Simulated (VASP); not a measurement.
**Sn3Te2: single point with PBE**

Crystal: Sn3Te2.

```
Sn Te
1.0
     2.15838    1.24614    9.61585
    -2.15838    1.24614    9.61585
     0.00000   -2.49229    9.61585
Sn Te
3 2
Direct
  0.59948 0.59948 0.59948
  0.40052 0.40052 0.40052
  0.00000 0.00000 0.00000
  0.20610 0.20610 0.20610
  0.79390 0.79390 0.79390
```

```json
{
 "Program": "VASP 6.6.1",
 "Task": "single point",
 "Functional": "PBE",
 "Potentials or basis": "VASP PAW PBE potentials, release 64 (Sn_d, Te)",
 "Cutoff": "500 eV",
 "k mesh": "4 × 4 × 4",
 "Occupations": "gaussian, width 0.2 eV",
 "Spin": "no spin polarisation",
 "Dipole correction": "no",
 "Further INCAR settings": "ALGO = Normal; EDIFF = 1e-06; NBANDS = 35"
}
```

- Pressure: 0.2 GPa
- Largest force: 0.051 eV/Å
- Band gap on the k mesh: zero (bands 27 and 28 overlap by 1.31 eV)

Forces on the atoms (eV/Å):
```
Sn   0.000  0.000  0.051
Sn   0.000  0.000 -0.051
Sn   0.000  0.000  0.000
Te   0.000  0.000 -0.034
Te   0.000  0.000  0.034
```

Stress tensor (GPa, compression positive):
```
0.07 0.00 0.00
0.00 0.07 0.00
0.00 0.00 0.41
```

Levels at points of the mesh, in eV from the Fermi level:
```tsv
k point	band 23	band 24	band 25	band 26	band 27	band 28	band 29	band 30	band 31	band 32
(0.00, 0.00, 0.00)	-1.06	-1.06	-0.91	-0.50	0.78	0.78	1.51	1.55	1.55	2.09
(0.50, 0.00, 0.00)	-2.84	-2.35	-2.23	-2.22	-1.61	0.32	1.06	1.82	1.92	3.51
(0.50, 0.50, 0.00)	-3.59	-3.19	-1.80	-0.79	-0.64	-0.51	0.70	1.91	2.26	3.07
(0.50, 0.50, 0.50)	-1.84	-1.07	-1.07	0.59	0.59	0.62	0.91	2.12	2.12	2.23
```

It took 3.2 min on 1 thread of Intel Xeon 8481C (shared host), peak memory 0.7 GiB.

Caveat: the k points lie up to 0.42 Å⁻¹ apart, too coarse for converged energies and pressures of a metal; spin-orbit coupling is left out, which moves the levels of the heavy elements.
